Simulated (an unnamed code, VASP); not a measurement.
CdO in VASP and in the unnamed code

```
CELL_PARAMETERS angstrom
0.00000 2.34534 2.34534
2.34534 0.00000 2.34534
2.34534 2.34534 0.00000
ATOMIC_POSITIONS crystal
Cd 0.00000 0.00000 0.00000
O 0.50000 0.50000 0.50000
```

Alike in both runs: functional PBEsol; k mesh 16 × 16 × 16; occupations gaussian, width 0.1 eV; no spin polarisation.

The unnamed code relaxed the structure, and its values are those at the end. VASP's run is a single point on that final structure, the one shown.

|  | VASP | unnamed code |
| --- | --- | --- |
| version | VASP 6.6.1 | unnamed code |
| potentials or method | VASP PAW PBE potentials, release 64 (Cd_sv_GW, O) | scalar-relativistic, plane waves, PAW |
| plane-wave cutoff (eV) | 700 | 420 |
| valence electrons in the cell | 26 | 26 |

```tsv
	VASP	unnamed code	unnamed code less VASP
gap on the k mesh at the Fermi level (eV)	none	none	-
pressure (GPa)	-0.2	0.0	+0.15
```

VASP's potentials were made for PBE, not for PBEsol. A gap of «none» marks a metal or a gap that the smearing closes. With one functional, cell and mesh, what is left measures potentials, basis and numerics.

Time and hardware:

|  | VASP | unnamed code |
| --- | --- | --- |
| wall time | not given | 11 s |
| run on | 1 core | 2 threads |
| processor | Intel Xeon Platinum 8259CL (Skylake/Cascade Lake) | Arm Neoverse N1 |
| launch command | `mpirun -np 1 vasp_std > vasp.out` | `dft run input.yaml --threads 2 --pin off --max-ram 5120MiB --backend cpu --events-out ev --progress --plain --runs-dir out` |

Each run was timed once on a host shared with other jobs, which can slow it. The unnamed code's time covers its whole relaxation, of 4 steps. The unnamed code was a development build. These times show the scale of the cost.
